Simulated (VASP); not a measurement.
# SnTe4Pb3 (an interface model) in VASP: a series of runs

The runs below take SnTe4Pb3 (an interface model) through single point, with PBEsol.

Program: VASP 6.6.1. These are calculated values, not measurements. Logs are shortened: lines on timing, memory, paths and dates and some standing lists are left out, and cuts for length are marked.

### 1 The cell of the first run

The cell holds layers of an interface, 8 atoms: a = 4.554 Å, b = 4.554 Å, c = 12.744 Å, α = 90.00°, β = 90.00°, γ = 90.00°.

### 2 Single point, PBEsol

The input, INCAR:

```
SYSTEM = SnTe4Pb3
PREC = Accurate ; ENCUT = 400
EDIFF = 1E-6 ; ISMEAR = -1
SIGMA = 0.05 ; LREAL = .False.
LASPH = .True. ; NELM = 120
ALGO = Normal ; ISIF = 2
LWAVE = .False. ; LCHARG = .False.
GGA = PS ; NBANDS = 50
GGA_COMPAT = .False.
```

The input, KPOINTS:

```
regular mesh
0
Gamma
  6 6 2
  0 0 0
```

The input, POSCAR:

```
SnTe4Pb3
1.0
    3.2200000000      3.2200000000      0.0000000000
   -3.2200000000      3.2200000000      0.0000000000
    0.0000000000      0.0000000000     12.7439370000
Te Pb Sn
4 3 1
Direct
    0.5000000000      0.5000000000      0.0000000000
    0.5000000000      0.5000000000      0.5053380000
    0.0000000000      0.0000000000      0.2526690000
    0.0000000000      0.0000000000      0.7580080000
    0.0000000000      0.0000000000      0.0000000000
    0.0000000000      0.0000000000      0.5053380000
    0.5000000000      0.5000000000      0.2526690000
    0.5000000000      0.5000000000      0.7580080000
```

Potentials or basis: VASP PAW PBE potentials, release 64 (Te, Pb_d, Sn_d).

Launch:

```sh
cat potpaw_PBE.64/Te/POTCAR potpaw_PBE.64/Pb_d/POTCAR potpaw_PBE.64/Sn_d/POTCAR > POTCAR
mpirun -np 1 vasp_std > vasp.out
```

OUTCAR:

```text
SYSTEM = SnTe4Pb3
   PREC = Accurate
   ENCUT = 400
   EDIFF = 1E-6
   ISMEAR = -1
   LREAL = .False.
   LASPH = .True.
   NELM = 120
   ISIF = 2
   GGA = PS

 ion  position               nearest neighbor table
   1  0.500  0.500  0.000-   8 3.08   7 3.22   5 3.22   5 3.22   5 3.22   5 3.22
   2  0.500  0.500  0.505-   7 3.22   6 3.22   6 3.22   6 3.22   6 3.22   8 3.22
   3  0.000  0.000  0.253-   5 3.22   6 3.22   7 3.22   7 3.22   7 3.22   7 3.22
   4  0.000  0.000  0.758-   5 3.08   8 3.22   8 3.22   8 3.22   8 3.22   6 3.22
   5  0.000  0.000  0.000-   4 3.08   3 3.22   1 3.22   1 3.22   1 3.22   1 3.22
   6  0.000  0.000  0.505-   3 3.22   2 3.22   2 3.22   2 3.22   2 3.22   4 3.22
   7  0.500  0.500  0.253-   1 3.22   2 3.22   3 3.22   3 3.22   3 3.22   3 3.22
   8  0.500  0.500  0.758-   1 3.08   4 3.22   4 3.22   4 3.22   4 3.22   2 3.22

  LATTYP: Found a simple tetragonal cell.
 ALAT       =     4.5537676708
 C/A-ratio  =     2.7985479105

  Lattice vectors:

 A1 = (   3.2200000000,   3.2200000000,   0.0000000000)
 A2 = (  -3.2200000000,   3.2200000000,   0.0000000000)
 A3 = (   0.0000000000,   0.0000000000,  12.7439370000)

Analysis of symmetry for initial positions (statically):
=====================================================================
 Subroutine PRICEL returns:
 Original cell was already a primitive cell.

 Routine SETGRP: Setting up the symmetry group for a
 simple tetragonal supercell.

 Subroutine GETGRP returns: Found  8 space group operations
 (whereof  8 operations were pure point group operations)
 out of a pool of 16 trial point group operations.

The static configuration has the point symmetry C_4v.

Analysis of symmetry for dynamics (positions and initial velocities):
=====================================================================
 Subroutine PRICEL returns:
 Original cell was already a primitive cell.

 Routine SETGRP: Setting up the symmetry group for a
 simple tetragonal supercell.

 Subroutine GETGRP returns: Found  8 space group operations
 (whereof  8 operations were pure point group operations)
 out of a pool of 16 trial point group operations.

The dynamic configuration has the point symmetry C_4v.

 Subroutine INISYM returns: Found  8 space group operations
 (whereof  8 operations are pure point group operations),
 and found     1 'primitive' translations

----------------------------------------------------------------------------------------

                                     Primitive cell

  volume of cell :     264.2685

  direct lattice vectors                    reciprocal lattice vectors
     3.220000000  3.220000000  0.000000000     0.155279503  0.155279503  0.000000000
    -3.220000000  3.220000000  0.000000000    -0.155279503  0.155279503  0.000000000
     0.000000000  0.000000000 12.743937000     0.000000000  0.000000000  0.078468687

  length of vectors
     4.553767671  4.553767671 12.743937000     0.219598379  0.219598379  0.078468687

  position of ions in fractional coordinates (direct lattice)
     0.500000000  0.500000000  0.000000000
     0.500000000  0.500000000  0.505338000
     0.000000000  0.000000000  0.252669000
     0.000000000  0.000000000  0.758008000
     0.000000000  0.000000000  0.000000000
     0.000000000  0.000000000  0.505338000
     0.500000000  0.500000000  0.252669000
     0.500000000  0.500000000  0.758008000

  ion indices of the primitive-cell ions
   primitive index   ion index
                 1           1
                 2           2
                 3           3
                 4           4
                 5           5
                 6           6
                 7           7
                 8           8

----------------------------------------------------------------------------------------

 KPOINTS: regular mesh

Automatic generation of k-mesh.
 Grid dimensions read from file:
 generate k-points for:    6    6    2

 Generating k-lattice:

  Cartesian coordinates                     Fractional coordinates (reciprocal lattice)
     0.025879917  0.025879917  0.000000000     0.166666667  0.000000000  0.000000000
    -0.025879917  0.025879917  0.000000000     0.000000000  0.166666667  0.000000000
     0.000000000  0.000000000  0.039234343     0.000000000  0.000000000  0.500000000

  Length of vectors
     0.036599730  0.036599730  0.039234343

  Shift w.r.t. Gamma in fractional coordinates (k-lattice)
     0.000000000  0.000000000  0.000000000

 Subroutine IBZKPT returns following result:
 ===========================================

 Found     20 irreducible k-points:

 Following reciprocal coordinates:
            Coordinates               Weight
  0.000000  0.000000  0.000000      1.000000
  0.166667  0.000000  0.000000      4.000000
  0.333333  0.000000  0.000000      4.000000
  0.500000  0.000000  0.000000      2.000000
  0.166667  0.166667  0.000000      4.000000
  0.333333  0.166667  0.000000      8.000000
[... 12 lines left out ...]
  0.500000  0.333333  0.500000      4.000000
  0.500000  0.500000  0.500000      1.000000
   k-points           NKPTS =     20   k-points in BZ     NKDIM =     20   number of bands    NBANDS=     50
   number of dos      NEDOS =    301   number of ions     NIONS =      8
   total plane-waves  NPLWV =  75600
   dimension x,y,z NGX =    30 NGY =   30 NGZ =   84
   dimension x,y,z NGXF=    60 NGYF=   60 NGZF=  168
   ions per type =               4   3   1
   NGX,Y,Z   is equivalent  to a cutoff of  10.95, 10.95, 10.96 a.u.
   NGXF,Y,Z  is equivalent  to a cutoff of  21.90, 21.90, 21.92 a.u.
 SYSTEM =  SnTe4Pb3
   PREC   = accura    normal or accurate (medium, high low for compatibility)
   ISTART =      0    job   : 0-new  1-cont  2-samecut
   ICHARG =      2    charge: 1-file 2-atom 10-const
   ISPIN  =      1    spin polarized calculation?
   LNONCOLLINEAR =      F non collinear calculations
   LSORBIT =      F    spin-orbit coupling
   LASPH  =      T    aspherical Exc in radial PAW
   ENCUT  =  400.0 eV  29.40 Ry    5.42 a.u.   7.43  7.43 20.78*2*pi/ulx,y,z
   NELM   =    120;   NELMIN=  2; NELMDL= -5     # of ELM steps
   EDIFF  = 0.1E-05   stopping-criterion for ELM
   LREAL  =      F    real-space projection
   EDIFFG = 0.1E-04   stopping-criterion for IOM
   NSW    =      0    number of steps for IOM
   IBRION =     -1    ionic relax: 0-MD 1-quasi-New 2-CG
   NFREE  =      0    steps in history (QN), initial steepest desc. (CG)
   ISIF   =      2    stress and relaxation
   ISYM   =      2    0-nonsym 1-usesym 2-fastsym
   POTIM  = 0.5000    time-step for ionic-motion
   TEBEG  =    0.0;   TEEND  =   0.0 temperature during run
   PSTRESS=    0.0 pullay stress
   NELECT =      80.0000    total number of electrons
   NUPDOWN=      -1.0000    fix difference up-down
   EMIN   =  10.00;   EMAX   =-10.00  energy-range for DOS
   EFERMI =   0.00;   METHOD = LEGACY
   ISMEAR =    -1;   SIGMA  =   0.05  broadening in eV -4-tet -1-fermi 0-gaus
   EFERMI_NEDOS =   21; number of points for ismear=-14 and -15
   IALGO  =     38    algorithm
   IMIX   =      4    mixing-type and parameters
     AMIX     =   0.40;   BMIX     =  1.00
     AMIX_MAG =   1.60;   BMIX_MAG =  1.00
  volume/ion in A,a.u.               =      33.03       222.92
  Fermi-wavevector in a.u.,A,eV,Ry     =   1.099233  2.077249 16.440095  1.208313
  Thomas-Fermi vector in A             =   2.235624
   LORBIT       =      0    0 simple, 1 ext, 2 COOP (PROOUT), +10 PAW based schemes
   GGA     = PS    functional components
   LHFCALC =     F    Hartree Fock is set to
   AEXX    =    0.0000 exact exchange contribution
   IVDW    =     0    specifies the selected vdW correction
   LEPSILON=     F    determine dielectric tensor
   LRPA    =     F    only Hartree local field effects (RPA)
 non-spin polarized calculation
  energy-cutoff  :      400.00
  volume of cell :      264.27
 maximum number of plane-waves:      4841
 NGX is ok and might be reduce to    30
   NGX = 15   NGY = 15   NGZ = 41

 number of electron      80.0000055 magnetization

 Free energy of the ion-electron system (eV)
  ---------------------------------------------------
  ext. energy  EPLUGINS =         0.00000000
  ---------------------------------------------------
  free energy    TOTEN  =       -33.04765516 eV

  energy without entropy =      -33.04616711  energy(sigma->0) =      -33.04691114

 E-fermi :   6.1334     XC(G=0):  -9.5253

 val. band max:        6.0016156860   @ k =   0.5000   0.0000   0.0000
 cond. band min:       6.2841908960   @ k =   0.5000   0.0000   0.0000
 fundamental gap:      0.2825752100
 Fermi energy:         6.1334141229

 k-point     1 :       0.0000    0.0000    0.0000
  band No.  band energies     occupation
      1     -15.5333      2.00000
      2     -15.5281      2.00000
      3     -15.5280      2.00000
      4     -15.5178      2.00000
      5     -15.5178      2.00000
      6     -11.0287      2.00000
[... 42 lines left out ...]
     49      10.0643      0.00000
     50      10.1013      0.00000

 k-point     2 :       0.1667    0.0000    0.0000
  band No.  band energies     occupation
      1     -15.5326      2.00000
      2     -15.5292      2.00000
      3     -15.5267      2.00000
      4     -15.5182      2.00000
      5     -15.5178      2.00000
      6     -11.0223      2.00000
[... 42 lines left out ...]
     49       9.2530      0.00000
     50       9.8321      0.00000

 k-point     3 :       0.3333    0.0000    0.0000
  band No.  band energies     occupation
      1     -15.5317      2.00000
      2     -15.5314      2.00000
      3     -15.5237      2.00000
      4     -15.5191      2.00000
      5     -15.5177      2.00000
      6     -11.0096      2.00000
[... 890 lines left out ...]
     49      10.4930      0.00000
     50      10.5399      0.00000

 k-point    20 :       0.5000    0.5000    0.5000
  band No.  band energies     occupation
      1     -15.5385      2.00000
      2     -15.5275      2.00000
      3     -15.5192      2.00000
      4     -15.5192      2.00000
      5     -15.5182      2.00000
      6     -11.0367      2.00000
[... 42 lines left out ...]
     49      11.1639      0.00000
     50      11.1671      0.00000

------------------------ aborting loop because EDIFF is reached ----------------------------------------

  FORCE on cell =-STRESS in cart. coord.  units (eV):
  Direction    XX          YY          ZZ          XY          YZ          ZX
  --------------------------------------------------------------------------------------
  -------------------------------------------------------------------------------------
  Total       -1.3044843     -1.3044843      1.7795401      0.0000000      0.0000000     -0.0000000
  in kB       -7.9086814     -7.9086814     10.7887963      0.0000000      0.0000000     -0.0000000
  external PRESSURE =      -1.6761888 kB  Pullay stress =       0.0000000 kB

 VOLUME and BASIS-vectors are now :
 -----------------------------------------------------------------------------
  energy-cutoff  :      400.00
  volume of cell :      264.27
      direct lattice vectors                 reciprocal lattice vectors
     3.220000000  3.220000000  0.000000000     0.155279503  0.155279503  0.000000000
    -3.220000000  3.220000000  0.000000000    -0.155279503  0.155279503  0.000000000
     0.000000000  0.000000000 12.743937000     0.000000000  0.000000000  0.078468687

 POSITION                                       TOTAL-FORCE (eV/Angst)
 -----------------------------------------------------------------------------------
      0.00000      3.22000      0.00000        -0.000000      0.000000      0.017189
      0.00000      3.22000      6.44000         0.000000      0.000000      0.081325
      0.00000      0.00000      3.22000         0.000000      0.000000      0.079045
      0.00000      0.00000      9.66001         0.000000      0.000000     -0.269411
      0.00000      0.00000      0.00000        -0.000000      0.000000      0.212943
      0.00000      0.00000      6.44000         0.000000     -0.000000     -0.067233
      0.00000      3.22000      3.22000         0.000000     -0.000000      0.084710
      0.00000      3.22000      9.66001        -0.000000     -0.000000     -0.138568
 -----------------------------------------------------------------------------------
    total drift:                                0.000000     -0.000000     -0.001219

  FREE ENERGIE OF THE ION-ELECTRON SYSTEM (eV)
  ---------------------------------------------------
  free  energy   TOTEN  =       -33.0476551607 eV

  energy  without entropy=      -33.0461671141  energy(sigma->0) =      -33.04691114
```

Wall time 2.1 min (1 thread of Intel Xeon 6975P-C (Granite Rapids), shared host); peak memory 0.35 GiB.

What came out:

| Property | Result |
| --- | --- |
| Free energy | -33.0477 eV |
| Pressure | -0.2 GPa |
| Largest force | 0.269 eV/Å |
| Band gap on the k mesh | 0.28 eV |

Forces on the atoms (eV/Å):
```
Te   0.000  0.000  0.017
Te   0.000  0.000  0.081
Te   0.000  0.000  0.079
Te   0.000  0.000 -0.269
Pb   0.000  0.000  0.213
Pb   0.000  0.000 -0.067
Pb   0.000  0.000  0.085
Sn   0.000  0.000 -0.139
```

Caveat: the PAW data sets were made with another functional, which shifts forces and pressure a little; spin-orbit coupling is left out, which moves the levels of the heavy elements.

### 3 Single point, PBEsol

This run uses another cell than the first one, of 33.27 Å³/atom.

The input, INCAR:

```
SYSTEM = SnTe4Pb3
PREC = Accurate
ENCUT = 400
EDIFF = 1E-6
ISMEAR = -1
SIGMA = 0.05
LREAL = .FALSE.
LASPH = .TRUE.
NELM = 120
ALGO = Normal
ISIF = 2
LWAVE = .FALSE.
LCHARG = .FALSE.
GGA = PS
NBANDS = 50
GGA_COMPAT = .FALSE.
```

The input, KPOINTS:

```
regular mesh
0
G
  6 6 2
  0 0 0
```

The input, POSCAR:

```
SnTe4Pb3
1.0
    3.2200000000      3.2200000000      0.0000000000
   -3.2200000000      3.2200000000      0.0000000000
    0.0000000000      0.0000000000     12.8347717900
Te Pb Sn
4 3 1
Direct
    0.5000000000      0.5000000000      0.0006930000
    0.5000000000      0.5000000000      0.5072630000
    0.0000000000      0.0000000000      0.2539690000
    0.0000000000      0.0000000000      0.7539920000
    0.0000000000      0.0000000000      0.0031960000
    0.0000000000      0.0000000000      0.5047410000
    0.5000000000      0.5000000000      0.2541010000
    0.5000000000      0.5000000000      0.7540750000
```

Potentials or basis: VASP PAW PBE potentials, release 64 (Te, Pb_d, Sn_d).

Launch:

```sh
cat potpaw_PBE.64/Te/POTCAR potpaw_PBE.64/Pb_d/POTCAR potpaw_PBE.64/Sn_d/POTCAR > POTCAR
mpirun -np 1 vasp_std > vasp.out
```

It took 1.8 min on 1 thread of Intel Xeon 6975P-C (Granite Rapids), shared host; peak memory 0.34 GiB.

Results (log left out):

| Item | Value |
| --- | --- |
| Free energy | -33.0705 eV |
| Pressure | -0.6 GPa |
| Largest force | 0.004 eV/Å |
| Band gap on the k mesh | 0.27 eV |

Forces in eV/Å, atoms in the order of the input:
```
Te   0.000  0.000  0.000
Te   0.000  0.000  0.000
Te   0.000  0.000  0.000
Te   0.000  0.000 -0.001
Pb   0.000  0.000  0.004
Pb   0.000  0.000 -0.002
Pb   0.000  0.000 -0.001
Sn   0.000  0.000  0.001
```

Stress tensor (GPa, compression positive):
```
-0.82  0.00  0.00
 0.00 -0.82  0.00
 0.00  0.00 -0.04
```

Levels at points of the mesh, in eV from the valence-band top:
| k point | band 36 | band 37 | band 38 | band 39 | band 40 | band 41 | band 42 | band 43 | band 44 | band 45 |
| --- | --- | --- | --- | --- | --- | --- | --- | --- | --- | --- |
| (0.00, 0.00, 0.00) | -1.84 | -1.72 | -1.72 | -1.70 | -1.70 | 2.15 | 2.28 | 2.72 | 3.47 | 3.58 |
| (0.50, 0.00, 0.00) | -1.25 | -1.03 | -0.93 | -0.36 | 0.00 | 0.27 | 0.29 | 0.74 | 0.81 | 0.85 |
| (0.50, 0.50, 0.00) | -3.24 | -3.20 | -3.20 | -0.69 | -0.61 | 1.17 | 1.30 | 2.74 | 2.74 | 4.77 |
| (0.00, 0.00, 0.50) | -2.02 | -1.97 | -1.97 | -0.92 | -0.81 | 1.78 | 1.85 | 2.85 | 3.02 | 3.56 |
| (0.50, 0.00, 0.50) | -1.37 | -0.86 | -0.84 | -0.83 | -0.52 | 0.78 | 0.82 | 0.86 | 0.92 | 0.94 |
| (0.50, 0.50, 0.50) | -3.52 | -2.36 | -2.26 | -2.25 | -2.08 | 3.23 | 3.25 | 3.35 | 3.38 | 3.38 |

Caveat: the PAW data sets were made with another functional, which shifts forces and pressure a little; spin-orbit coupling is left out, which moves the levels of the heavy elements.
